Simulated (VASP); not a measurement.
The system is LiRuSe2.

```
CELL_PARAMETERS angstrom
3.24849 0.00000 0.00000
-1.62424 2.81327 0.00000
0.00000 0.00000 5.82879
ATOMIC_POSITIONS crystal
Li 0.33333 0.66667 0.50000
Ru 0.00000 0.00000 0.00000
Se 0.66667 0.33333 0.26455
Se 0.66667 0.33333 0.73545
```

```yaml
Program: VASP 6.6.1
Task: relaxation of cell and atoms
Functional: PBE
Potentials_or_basis: VASP PAW PBE potentials, release 64 (Li_sv, Ru_pv, Se)
Cutoff: 750 eV
k_mesh: 6 × 6 × 4
Occupations: gaussian, width 0.1 eV
Spin: collinear spin, ferromagnetic start
Starting_moments: "[0.0, 1.0, 0.0, 0.0] μB"
```

At the start: pressure 43.0 GPa; volume 13.32 Å³/atom.

Task: How do energy, volume and symmetry change on relaxing?

Result: Over 10 steps the energy falls by 575.3 meV/atom and the volume is 18.76 Å³/atom (+40.9 %); space group P-6m2 (No. 187, to 0.1 Å) before and after; moment 0.00 μB per cell.

Step by step:
```
step  energy change (eV)  largest force (eV/Å)  pressure (GPa)  volume (Å³)
   1              0.0000                0.9017           43.05        53.27
   2             -1.1346                2.2617          -11.52        85.84
   3             -1.8010                2.0500           -0.93        70.08
   4             -2.1095                1.2606           -0.29        71.23
   5             -2.2668                0.0563            1.55        72.67
   6             -2.2675                0.0424            1.72        72.77
   7             -2.2872                0.1306           -0.97        75.41
   8             -2.2872                0.1219           -0.85        75.28
   9             -2.2984                0.0393           -0.32        75.15
  10             -2.3011                0.0289            0.13        75.03
```

Final structure:
```
CELL_PARAMETERS angstrom
3.57112 0.00000 0.00000
-1.78556 3.09268 0.00000
0.00000 0.00000 6.79365
ATOMIC_POSITIONS crystal
Li 0.33333 0.66667 0.50000
Ru 0.00000 0.00000 0.00000
Se 0.66667 0.33333 0.22069
Se 0.66667 0.33333 0.77931
```

Caveat: the k points lie up to 0.34 Å⁻¹ apart in the final cell; the volume moved by over 15 % at a fixed basis, so the end points are rough.

The PBE cell relaxation behind this (4 atoms in its input) needed 7.8 min of wall time on one MPI rank of Intel Xeon 6975P-C (Granite Rapids). The command was `mpirun -np 1 vasp_std > vasp.out`. The host was shared with other jobs, which can slow a run.
